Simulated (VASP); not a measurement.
## HfWS4: relaxation of cell and atoms with PBE

HfWS4:

```
Hf W S
1.0
     5.69555    0.00000    0.00000
    -2.84777    4.93249    0.00000
     0.00000    0.00000    4.65385
Hf W S
1 1 4
Direct
  0.66667 0.33333 0.00000
  0.00000 0.00000 0.00000
  0.33333 0.66667 0.00000
  0.65958 0.82979 0.50000
  0.17021 0.82979 0.50000
  0.17021 0.34042 0.50000
```

The cell was generated, and may not be a known phase.

| Quantity | Value |
| --- | --- |
| Program | VASP 6.6.1 |
| Task | relaxation of cell and atoms |
| Functional | PBE |
| Potentials or basis | VASP PAW PBE potentials, release 64 (Hf_pv, W_sv, S) |
| Cutoff | 600 eV |
| k mesh | 6 × 6 × 4 |
| Occupations | gaussian, width 0.1 eV |
| Spin | no spin polarisation |
| Dipole correction | no |
| Further INCAR settings | ALGO = Normal; EDIFF = 1e-07; IBRION = 2; EDIFFG = -0.04; NSW = 90; ISIF = 3 |

The relaxed volume is 18.71 Å³/atom and the relaxed cell is a = 6.335 Å, b = 6.335 Å, c = 3.231 Å, α = 90.00°, β = 90.00°, γ = 120.00°. The space group after relaxing (to 0.1 Å) is P-6m2 (No. 187), the energy gained by relaxing is 553.0 meV/atom and the ionic steps are 21. The pressure after relaxing is 0.1 GPa, the largest force after relaxing is 0.012 eV/Å and the band gap on the k mesh is zero (bands 24 and 25 overlap by 0.61 eV).

Forces on the atoms (eV/Å):
```
Hf   0.000  0.000  0.000
W    0.000  0.000  0.000
S    0.000  0.000  0.000
S    0.011  0.006  0.000
S   -0.011  0.006  0.000
S    0.000 -0.012  0.000
```

The path:
```
step  energy change (eV)  largest force (eV/Å)  pressure (GPa)  volume (Å³)
   1              0.0000                1.5906          -17.04       130.74
   2             -1.8246                0.3008           14.57        91.60
   3             -2.1869                0.9791            0.80       100.64
   4             -2.1864                0.9479            1.46       100.10
   5             -2.2849                0.2026            1.68       100.65
   6             -2.2988                0.2130            1.96       100.95
   7             -2.3996                0.2762           -0.82       104.18
   8             -2.4522                0.3851           -2.87       107.39
   9             -2.5167                0.4478           -2.26       107.50
  10             -2.5640                0.6055           -1.15       107.58
  11             -2.5548                1.0799            2.00       107.46
  12             -2.6532                0.8443            0.70       109.22
  13             -3.0592                0.2248           -2.79       113.90
  14             -2.2445                2.4975           -2.33       120.05
  15             -3.2173                0.5681           -4.33       115.89
  16             -3.2228                0.6446           -4.41       116.11
  17             -3.2384                0.8347           -4.05       116.36
  18             -3.2400                0.7886           -4.15       116.31
  19             -3.2715                0.6224           -3.26       115.37
  20             -3.3178                0.0776           -0.30       112.58
  21             -3.3183                0.0122            0.06       112.27
```

Final structure:
```
Hf W S
1.0
     6.33451    0.00000    0.00000
    -3.16726    5.48585    0.00000
     0.00000    0.00000    3.23085
Hf W S
1 1 4
Direct
  0.66667 0.33333 0.00000
  0.00000 0.00000 0.00000
  0.33333 0.66667 0.00000
  0.67885 0.83942 0.50000
  0.16058 0.83942 0.50000
  0.16058 0.32115 0.50000
```

Levels at points of the mesh, in eV from the Fermi level:
```csv
k point,band 20,band 21,band 22,band 23,band 24,band 25,band 26,band 27,band 28
"(0.00, 0.00, 0.00)",-3.03,-1.79,-1.78,-0.03,-0.03,0.76,0.95,0.95,1.86
"(0.50, 0.00, 0.00)",-2.43,-2.19,-1.68,-1.13,-0.30,0.69,0.73,1.63,1.71
"(0.00, 0.00, 0.50)",-1.22,-1.22,-1.05,-0.62,-0.62,0.44,0.90,1.09,1.09
"(0.50, 0.00, 0.50)",-2.67,-1.75,-1.60,-0.85,-0.59,-0.42,0.42,0.77,1.25
```

Wall time 34 min on 1 thread of Intel(R) Xeon(R) Platinum 8375C CPU @ 2.90GHz (Ice Lake) (shared host), peak memory 0.38 GiB.

Caveat: a cell axis changed by over 15 % at a fixed basis, so the end point is rough; spin-orbit coupling is left out, which moves the levels of the heavy elements.
